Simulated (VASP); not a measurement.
Crystal: SrIrO3.

```
Sr Ir O
1.0
     3.99805    0.00000    0.00000
     0.00000    3.99805    0.00000
     0.00000    0.00000    3.99805
Sr Ir O
1 1 3
Direct
  0.00000 0.00000 0.00000
  0.50000 0.50000 0.50000
  0.50000 0.50000 0.00000
  0.50000 0.00000 0.50000
  0.00000 0.50000 0.50000
```

- Program: VASP 6.6.1
- Task: relaxation of volume and atoms at fixed shape
- Functional: LDA
- Potentials or basis: VASP PAW LDA potentials, release 64 (Sr_sv, Ir, O)
- Cutoff: 600 eV
- k mesh: 6 × 6 × 6
- Occupations: methfessel-paxton, width 0.05 eV
- Spin: collinear spin
- Starting moments: [0.0, 0.5, 0.0, 0.0, 0.0] μB

At the start: pressure -11.1 GPa; volume 12.78 Å³/atom.

Task: How do energy, volume and symmetry change on relaxing?

Result: Over 3 steps the energy falls by 26.8 meV/atom and the volume is 12.06 Å³/atom (-5.6 %); space group Pm-3m (No. 221, to 0.1 Å) before and after; moment 0.40 μB per cell.

Step by step:
```tsv
step	energy change (eV)	largest force (eV/Å)	pressure (GPa)	volume (Å³)
1	0.0000	0.0000	-11.06	63.91
2	0.0858	0.0000	17.78	56.09
3	-0.1338	0.0000	-0.29	60.32
```

Final structure:
```
CELL_PARAMETERS angstrom
3.92187 0.00000 0.00000
0.00000 3.92187 0.00000
0.00000 0.00000 3.92187
ATOMIC_POSITIONS crystal
Sr 0.00000 0.00000 0.00000
Ir 0.50000 0.50000 0.50000
O 0.50000 0.50000 0.00000
O 0.50000 0.00000 0.50000
O 0.00000 0.50000 0.50000
```

Caveat: a moment this small can come from the mesh or the smearing.

Timing: the LDA cell relaxation behind this (5 atoms in its input) took 61 s of wall time on one MPI rank of Intel Xeon 6975P-C (Granite Rapids). Command: `mpirun -np 1 vasp_std > vasp.out`. The host was shared with other jobs, which can slow a run.
